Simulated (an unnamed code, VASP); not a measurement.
**Zr in VASP and in the unnamed code**

```
CELL_PARAMETERS angstrom
3.28461 0.00000 0.00000
-1.64230 2.84455 0.00000
0.00000 0.00000 10.61955
ATOMIC_POSITIONS crystal
Zr 0.00000 0.00000 0.00000
Zr 0.00000 0.00000 0.50000
Zr 0.33333 0.66667 0.25000
Zr 0.66667 0.33333 0.75000
```

Alike in both runs: task single point; functional revPBE; k mesh 13 × 13 × 4; occupations fermi-dirac, width 0.1 eV; no spin polarisation.

```csv
,VASP,unnamed code
version,VASP 6.6.1,unnamed code
potentials or method,"VASP PAW PBE potentials, release 64 (Zr_sv)","plane waves (420 eV) with PAW, scalar-relativistic"
plane-wave cutoff (eV),520,420
valence electrons in the cell,48,48
```

```csv
,VASP,unnamed code,unnamed code less VASP
pressure (GPa),-3.2,-3.2,+0.01
"traceless stress, the component that is largest in VASP (GPa)",-0.18,-0.18,+0.003
```

VASP's potentials were made for PBE, not for revPBE. The functional is the same, so the differences come from potentials, cutoffs and numerics.
